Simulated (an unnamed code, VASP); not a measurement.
**AlCu6: VASP beside the unnamed code**

File INCAR:

```
SYSTEM = AlCu6
ALGO = Normal
EDIFF = 1E-7
EDIFFG = -0.08
ENCUT = 600
GGA = PE
IBRION = 2
ISIF = 3
ISMEAR = 0
LASPH = .True.
LCHARG = .False.
LREAL = .False.
LWAVE = .False.
NELM = 80
NSW = 36
PREC = Accurate
SIGMA = 0.2
```

KPOINTS

```
k-points
0
Gamma
  4 4 3
  0 0 0
```

POSCAR

```
AlCu6
1.0
    4.6386801100      0.0000000000      0.0000000000
    0.0000000000      4.6386801100      0.0000000000
    0.0000000000      0.0000000000      5.1869284500
Al Cu
1 6
Direct
    0.5000000000      0.5000000000      0.2266202600
    0.7390632600      0.7390632600      0.7653110800
    0.2609367400      0.2609367400      0.7653110800
    0.2609367400      0.7390632600      0.7653110800
    0.7390632600      0.2609367400      0.7653110800
    0.5000000000      0.0000000000      0.1061823400
    0.0000000000      0.5000000000      0.1061823400
```

Input for the unnamed code:

```yaml
crystal:
  lattice:
    - [4.63868011, 0.0, 0.0]
    - [0.0, 4.63868011, 0.0]
    - [0.0, 0.0, 5.18692845]
  atoms:
    - { symbol: Al, position: [0.5, 0.5, 0.22662026] }
    - { symbol: Cu, position: [0.73906326, 0.73906326, 0.76531108] }
    - { symbol: Cu, position: [0.26093674, 0.26093674, 0.76531108] }
    - { symbol: Cu, position: [0.26093674, 0.73906326, 0.76531108] }
    - { symbol: Cu, position: [0.73906326, 0.26093674, 0.76531108] }
    - { symbol: Cu, position: [0.5, 0.0, 0.10618234] }
    - { symbol: Cu, position: [0.0, 0.5, 0.10618234] }
basis:
  ecutwfc: 420
kpoints:
  mp_grid: { grid: [4, 4, 3] }
hamiltonian:
  xc: pbe
scf:
  occupations: { method: gaussian, width: 0.2 }
  lower_state_search: "off"
output:
  forces: true
  stress: true
  eigenvalues: true
relax:
  adjacent_minimum: "off"
  f_tol: 0.08
  max_steps: 16
  cell: { stress_tol: 0.8 }
```

Alike in both runs: task relaxation of cell and atoms; functional PBE; k mesh 4 × 4 × 3; occupations gaussian, width 0.2 eV; no spin polarisation.

|  | VASP | unnamed code |
| --- | --- | --- |
| version | VASP 6.6.1 | unnamed code |
| potentials or method | VASP PAW PBE potentials, release 64 (Al, Cu), cutoff 600 eV | scalar-relativistic, plane waves, PAW |
| valence electrons in the cell | 69 | 117 |

```csv
,VASP,unnamed code,unnamed code less VASP
"gap on the k mesh at the Fermi level, each at its own relaxed structure (eV)",none,none,-
relaxed volume (Å³/atom),13.40,13.36,-0.036
relaxed cell length with the largest relative difference (Å),3.556,3.621,+0.0655
```

A gap of «none» marks a metal or a gap that the smearing closes. VASP's potentials hold 69 valence electrons a cell and the unnamed code's 117, so a difference there can come from the potentials and not from the codes.

The k mesh is coarse, so the values compare programs but aren't converged. Noted on VASP's run: the volume moved by over 15 %.

How long it took:

- unnamed code: 50 s of wall time on 1 thread of an Intel Xeon 6975P-C (Granite Rapids), started by `dft run input.yaml --threads 1 --pin off --max-ram 2560MiB --backend cpu --events-out ev --progress --plain --runs-dir out`.

Each run was timed once on a shared host, so it is rough. The unnamed code's time covers its whole relaxation, of 10 steps. The unnamed code was a development build.
